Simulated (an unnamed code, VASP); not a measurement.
# Two plane-wave programs on ZnSe

```
CELL_PARAMETERS angstrom
0.00000 2.87953 2.87953
2.87953 0.00000 2.87953
2.87953 2.87953 0.00000
ATOMIC_POSITIONS crystal
Zn 0.00000 0.00000 0.00000
Se 0.25000 0.25000 0.25000
```

Alike in both runs: task single point; functional HSE06; k mesh 4 × 4 × 4; occupations fermi-dirac, width 0.05 eV; no spin polarisation.

```csv
,VASP,unnamed code
version,VASP 6.6.1,unnamed-code development build
potentials or method,"VASP PAW PBE potentials, release 64 (Zn, Se), cutoff 520 eV","plane waves, PAW datasets (generated soft set 1)"
valence electrons in the cell,18,28
```

VASP gave:

```
gap on the k mesh at the Fermi level (eV) : 2.21
```

**Question.** What did the unnamed code give for the same quantities?

**Answer.** gap on the k mesh at the Fermi level (eV): 2.22.

VASP's potentials hold 18 valence electrons a cell and the unnamed code's 28, so a difference there can come from the potentials and not from the codes.

The k mesh is coarse, so the values compare programs but aren't converged.

Command: `mpirun -np 1 vasp_std > vasp.out`.
